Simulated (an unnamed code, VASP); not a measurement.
## One calculation of Rh, two programs

INCAR

```
SYSTEM = Rh
PREC = Accurate
ENCUT = 520
EDIFF = 1E-7
ISMEAR = 0
SIGMA = 0.15
LREAL = .FALSE.
LASPH = .TRUE.
NELM = 60
ALGO = Fast
ISIF = 2
LWAVE = .FALSE.
LCHARG = .TRUE.
GGA = CA
LELF = .TRUE.
LVHAR = .TRUE.
NBANDS = 38
```

Contents of KPOINTS:

```
Automatic mesh
0
G
  18 18 6
  0 0 0
```

POSCAR

```
Rh
1.0
    2.5111086539      0.0000000000      0.0000000000
   -1.2555543270      2.6809594996      0.0000000000
    0.0000000000      0.0000000000      7.7135244811
Rh
4
Direct
    0.0000000000      0.0000000000      0.0000000000
    0.3333333333      0.6666666667      0.2500000000
    0.0000000000      0.0000000000      0.5000000000
    0.6666666667      0.3333333333      0.7500000000
```

Input for the unnamed code:

```yaml
crystal:
  lattice:
    - [2.5111086539, 0.0, 0.0]
    - [-1.255554327, 2.6809594996, 0.0]
    - [0.0, 0.0, 7.7135244811]
  atoms:
    - { symbol: Rh, position: [0.0, 0.0, 0.0] }
    - { symbol: Rh, position: [0.3333333333, 0.6666666667, 0.25] }
    - { symbol: Rh, position: [0.0, 0.0, 0.5] }
    - { symbol: Rh, position: [0.6666666667, 0.3333333333, 0.75] }
basis:
  ecutwfc: 420
kpoints:
  mp_grid: { grid: [18, 18, 6] }
hamiltonian:
  xc: lda
  pseudopotentials: { kind: paw, paw: { folder: soft_1 } }
scf:
  occupations: { method: gaussian, width: 0.15 }
output:
  forces: true
  stress: true
  eigenvalues: true
```

Change from the starting cell: strain +e along x and -e along y -0.1100, strain +e along z and -e/2 along x and y -0.1100.

Alike in both runs: task single point; functional LDA; k mesh 18 × 18 × 6; occupations gaussian, width 0.15 eV; no spin polarisation.

|  | VASP | unnamed code |
| --- | --- | --- |
| version | VASP 6.6.1 | unnamed code |
| potentials or method | VASP PAW LDA potentials, release 64 (Rh_pv), cutoff 520 eV | scalar-relativistic, plane waves, PAW |
| valence electrons in the cell | 60 | 68 |

|  | VASP | unnamed code | unnamed code less VASP |
| --- | --- | --- | --- |
| gap on the k mesh at the Fermi level (eV) | none | none | - |
| pressure (GPa) | 26.2 | 25.1 | -1.08 |
| traceless stress, the component that is largest in VASP (GPa) | -34.77 | -34.43 | +0.336 |
| rms of the force components (eV/Å) | 0.441 | 0.432 | -0.0089 |

LDA's correlation is that of Perdew and Zunger in VASP and of Perdew and Wang (1992) in the unnamed code. Atom by atom the forces differ by 0.009 eV/Å (rms over components). A gap of «none» marks a metal or a gap that the smearing closes. VASP's potentials hold 60 valence electrons a cell and the unnamed code's 68, so a difference there can come from the potentials and not from the codes.

Run times:

|  | unnamed code | VASP |
| --- | --- | --- |
| wall time | 34 s | not given |
| run on | 2 threads | 1 core |
| processor | Arm Neoverse N1 | virtual AMD Turin |
| launch command | `dft run input.yaml --threads 2 --pin off --max-ram 4096MiB --backend cpu --events-out ev --progress --plain --runs-dir out` | `mpirun -np 1 vasp_std > vasp.out` |

Each time is that of a single run on a host shared with other jobs, which can slow it. A run may also have computed things that aren't shown. The unnamed code was a development build. These times show the scale of the cost.
